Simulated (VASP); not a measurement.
Set up this calculation in VASP 6.6.1, as the native input.

| Quantity | Value |
| --- | --- |
| Task | relaxation of cell and atoms |
| Functional | PBE |
| Potentials or basis | VASP PAW PBE potentials, release 64 (Ti_sv, Al) |
| Cutoff | 550 eV |
| k mesh | 6 × 6 × 6 |
| Occupations | gaussian, width 0.1 eV |
| Spin | no spin polarisation |
| Dipole correction | no |
| Second try | timeout |
| Further INCAR settings | ALGO = Normal; EDIFF = 1e-07; IBRION = 2; EDIFFG = -0.04; NSW = 90; ISIF = 3 |

The structure of Ti2Al lies in POSCAR:

```
Ti2Al
1.0
    4.1621102400      0.0000000000      0.0000000000
   -2.0810551200      3.6044932000      0.0000000000
    0.0000000000      0.0000000000      2.8906563700
Ti Al
2 1
Direct
    0.3333333300      0.6666666700      0.4300000100
    0.6666666700      0.3333333300      0.5699999900
    0.0000000000      0.0000000000      0.0000000000
```

The cell was generated, and may not be a known phase.

The input as run:

INCAR

```
SYSTEM = Ti2Al
PREC     = Accurate       ! precision mode
ENCUT    = 550            ! plane-wave cutoff, eV
EDIFF    = 1E-7           ! SCF threshold, eV
ISMEAR   = 0              ! smearing method
SIGMA    = 0.1            ! smearing width, eV
LREAL    = .FALSE.        ! projectors in reciprocal space
LASPH    = .TRUE.         ! aspherical terms in the spheres
NELM     = 120            ! most SCF steps
ALGO     = Normal         ! electronic algorithm
ISIF     = 3              ! what is computed and relaxed
LWAVE    = .FALSE.        ! write WAVECAR
LCHARG   = .FALSE.        ! write CHGCAR
GGA      = PE             ! functional
IBRION   = 2              ! ionic algorithm
NSW      = 90             ! ionic steps
EDIFFG   = -0.04          ! ionic threshold
GGA_COMPAT= .FALSE.      
NELMIN   = 4            
KPAR     = 8
```

KPOINTS

```
Automatic mesh
0
G
  6 6 6
  0 0 0
```

Potentials or basis: VASP PAW PBE potentials, release 64 (Ti_sv, Al).

Command:

```console
$ cat potpaw_PBE.64/Ti_sv/POTCAR potpaw_PBE.64/Al/POTCAR > POTCAR
$ mpirun -np 8 vasp_std > vasp.out
```

Results of the run:

| Quantity | Value |
| --- | --- |
| Relaxed volume | 16.27 Å³/atom |
| Relaxed cell | a = 4.548 Å, b = 4.548 Å, c = 2.725 Å, α = 90.00°, β = 90.00°, γ = 120.00° |
| Space group after relaxing (to 0.1 Å) | P6/mmm (No. 191) |
| Energy gained by relaxing | 254.5 meV/atom |
| Ionic steps | 14 |
| Pressure after relaxing | -0.2 GPa |
| Largest force after relaxing | 0.021 eV/Å |
| Band gap on the k mesh | zero (an odd number of electrons rules out a gap without spin polarisation) |

Caveat: the k points lie up to 0.38 Å⁻¹ apart in the final cell, too coarse for converged energies and pressures of a metal.

Run time: 100 s on 8 MPI ranks on Intel(R) Xeon(R) Platinum 8375C CPU @ 2.90GHz (Ice Lake), with other jobs on the host, peak memory 0.19 GiB a rank.
